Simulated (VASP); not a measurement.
# SiC: relaxation of cell and atoms with LDA

Crystal: SiC.

```
Si C
1.0
     3.09500    0.00000    0.00000
    -1.54750    2.68035    0.00000
     0.00000    0.00000   15.17000
Si C
6 6
Direct
  0.00000 0.00000 0.12500
  0.00000 0.00000 0.62500
  0.33333 0.66667 0.29170
  0.66667 0.33333 0.79170
  0.33333 0.66667 0.95830
  0.66667 0.33333 0.45830
  0.00000 0.00000 0.00000
  0.00000 0.00000 0.50000
  0.33333 0.66667 0.16670
  0.66667 0.33333 0.66670
  0.33333 0.66667 0.83330
  0.66667 0.33333 0.33330
```

```
Program                : VASP 6.6.1
Task                   : relaxation of cell and atoms
Functional             : LDA
Potentials or basis    : VASP PAW LDA potentials, release 64 (Si, C)
Cutoff                 : 600 eV
k mesh                 : 10 × 10 × 2
Occupations            : gaussian, width 0.01 eV
Spin                   : no spin polarisation
Dipole correction      : no
Further INCAR settings : ALGO = Normal; EDIFF = 1e-06; IBRION = 2; EDIFFG = -0.001; NSW = 80; ISIF = 3
```

```yaml
Relaxed_volume: 10.15 Å³/atom
Relaxed_cell: a = 3.060 Å, b = 3.060 Å, c = 15.016 Å, α = 90.00°, β = 90.00°, γ = 120.00°
Space_group_after_relaxing_to_0.1_Å: P6_3mc (No. 186)
Energy_gained_by_relaxing: 7.7 meV/atom
Ionic_steps: 10
Pressure_after_relaxing: 0.0 GPa
Band_gap_on_the_k_mesh: 1.97 eV (least direct gap 3.07 eV)
```

Step by step:
```tsv
step	energy change (eV)	largest force (eV/Å)	pressure (GPa)	volume (Å³)
1	0.0000	0.1438	-7.05	125.85
2	0.0159	0.1286	8.51	117.63
3	-0.0926	0.0267	-0.05	121.81
4	-0.0926	0.0266	0.10	121.73
5	-0.0927	0.0126	0.11	121.73
6	-0.0927	0.0134	0.11	121.73
7	-0.0927	0.0089	-0.09	121.83
8	-0.0928	0.0014	0.00	121.79
9	-0.0928	0.0016	0.00	121.79
10	-0.0928	0.0008	0.00	121.78
```

Final structure:
```yaml
crystal:
  lattice:
    - [3.06025, 0.00000, 0.00000]
    - [-1.53012, 2.65025, 0.00000]
    - [0.00000, 0.00000, 15.01579]
  atoms:
    - { symbol: Si, position: [0.00000, 0.00000, 0.12504] }
    - { symbol: Si, position: [0.00000, 0.00000, 0.62504] }
    - { symbol: Si, position: [0.33333, 0.66667, 0.29182] }
    - { symbol: Si, position: [0.66667, 0.33333, 0.79182] }
    - { symbol: Si, position: [0.33333, 0.66667, 0.95831] }
    - { symbol: Si, position: [0.66667, 0.33333, 0.45831] }
    - { symbol: C, position: [0.00000, 0.00000, 0.99969] }
    - { symbol: C, position: [0.00000, 0.00000, 0.49969] }
    - { symbol: C, position: [0.33333, 0.66667, 0.16683] }
    - { symbol: C, position: [0.66667, 0.33333, 0.66683] }
    - { symbol: C, position: [0.33333, 0.66667, 0.83332] }
    - { symbol: C, position: [0.66667, 0.33333, 0.33332] }
```

Levels at points of the mesh, in eV from the valence-band top:
```tsv
k point	band 22	band 23	band 24	band 25	band 26	band 27
(0.00, 0.00, 0.00)	-0.04	0.00	0.00	5.31	5.47	5.89
(0.50, 0.00, 0.00)	-1.80	-1.69	-1.11	1.97	2.16	3.16
(0.00, 0.00, 0.50)	-0.10	-0.10	-0.10	5.37	5.37	6.12
(0.50, 0.00, 0.50)	-1.73	-1.32	-1.32	2.01	2.01	3.38
```

Run time: 5.7 min on 1 thread of Intel(R) Xeon(R) 6975P-C (Granite Rapids), with other jobs on the host, peak memory 0.29 GiB.

A k mesh can miss the band edges. LDA usually gives volumes a few per cent too small.
